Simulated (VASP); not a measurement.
Here is a VASP 6.6.1 calculation.

INCAR

```
SYSTEM = Rh
PREC     = Accurate       ! precision mode
ENCUT    = 500            ! plane-wave cutoff, eV
EDIFF    = 1E-7           ! SCF threshold, eV
ISMEAR   = 0              ! smearing method
SIGMA    = 0.1            ! smearing width, eV
LREAL    = .FALSE.        ! projectors in reciprocal space
LASPH    = .TRUE.         ! aspherical terms in the spheres
NELM     = 120            ! most SCF steps
ALGO     = Normal         ! electronic algorithm
ISIF     = 3              ! what is computed and relaxed
LWAVE    = .FALSE.        ! write WAVECAR
LCHARG   = .FALSE.        ! write CHGCAR
GGA      = PE             ! functional
IVDW     = 12             ! dispersion correction
IBRION   = 2              ! ionic algorithm
NSW      = 100            ! ionic steps
EDIFFG   = -0.002         ! ionic threshold
GGA_COMPAT= .FALSE.      
NELMIN   = 4
```

KPOINTS

```
regular mesh
0
G
  18 18 18
  0 0 0
```

Contents of POSCAR:

```
Rh
1.0
    0.0000000000      1.8900000000      1.8900000000
    1.8900000000      0.0000000000      1.8900000000
    1.8900000000      1.8900000000      0.0000000000
Rh
1
Direct
    0.0000000000      0.0000000000      0.0000000000
```

Potentials or basis: VASP PAW PBE potentials, release 64 (Rh_pv).

Run with:

```bash
$ cat potpaw_PBE.64/Rh_pv/POTCAR > POTCAR
$ mpirun -np 1 vasp_std > vasp.out
```

(1) What does it give for the space group after relaxing (to 0.1 Å)?

(2) Estimate the dispersion energy per atom.

(3) Estimate the band gap on the k mesh.

(4) Estimate the relaxed cell.

## Answers

(1) Fm-3m (No. 225).

(2) -0.652 eV.

(3) zero (an odd number of electrons rules out a gap without spin polarisation).

(4) a = 2.683 Å, b = 2.683 Å, c = 2.683 Å, α = 60.00°, β = 60.00°, γ = 60.00°.

Cost: the PBE+D3(BJ) cell relaxation behind this took 44 s of wall time on one MPI rank of Intel Xeon 8481C. The host was shared, so the time is rough.
